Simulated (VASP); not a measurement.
SnGeSe3:

```xyz
5
Lattice="5.0712 0.0000 0.0000 0.0000 5.0712 0.0000 0.0000 0.0000 5.0712" Properties=species:S:1:pos:R:3 pbc="T T T"
Sn    2.5356    2.5356    2.5356
Ge    0.0000    0.0000    0.0000
Se    0.0000    2.5356    2.5356
Se    2.5356    0.0000    2.5356
Se    2.5356    2.5356    0.0000
```

The cell was generated, and may not be a known phase.

```yaml
Program: VASP 6.6.1
Task: relaxation of cell and atoms
Functional: PBE
Potentials_or_basis: VASP PAW PBE potentials, release 64 (Sn_d, Ge_d, Se)
Cutoff: 500 eV
k_mesh: 3 × 3 × 3
Occupations: gaussian, width 0.15 eV
Spin: no spin polarisation
```

At the start: pressure 6.1 GPa; volume 26.08 Å³/atom.

Q: Where does the relaxation end?

A: Over 3 steps the energy falls by 49.7 meV/atom and the volume is 29.00 Å³/atom (+11.2 %); space group Pm-3m (No. 221, to 0.1 Å) before and after.

The path:
```
step  energy change (eV)  largest force (eV/Å)  pressure (GPa)  volume (Å³)
   1              0.0000                0.0000            6.06       130.42
   2             -0.2282                0.0000           -1.28       149.93
   3             -0.2483                0.0000            0.02       145.01
```

Final structure:
```
Sn Ge Se
1.0
     5.25367    0.00000    0.00000
     0.00000    5.25367    0.00000
     0.00000    0.00000    5.25367
Sn Ge Se
1 1 3
Direct
  0.50000 0.50000 0.50000
  0.00000 0.00000 0.00000
  0.00000 0.50000 0.50000
  0.50000 0.00000 0.50000
  0.50000 0.50000 0.00000
```

Caveat: the k points lie up to 0.40 Å⁻¹ apart in the final cell, too coarse for converged energies and pressures of a metal.

Cost: the PBE cell relaxation behind this (5 atoms in its input) needed 1.7 min of wall time on one MPI rank of Intel Xeon (Emerald Rapids). Command: `mpirun -np 1 vasp_std > vasp.out`. The host was shared with other jobs, which can slow a run.
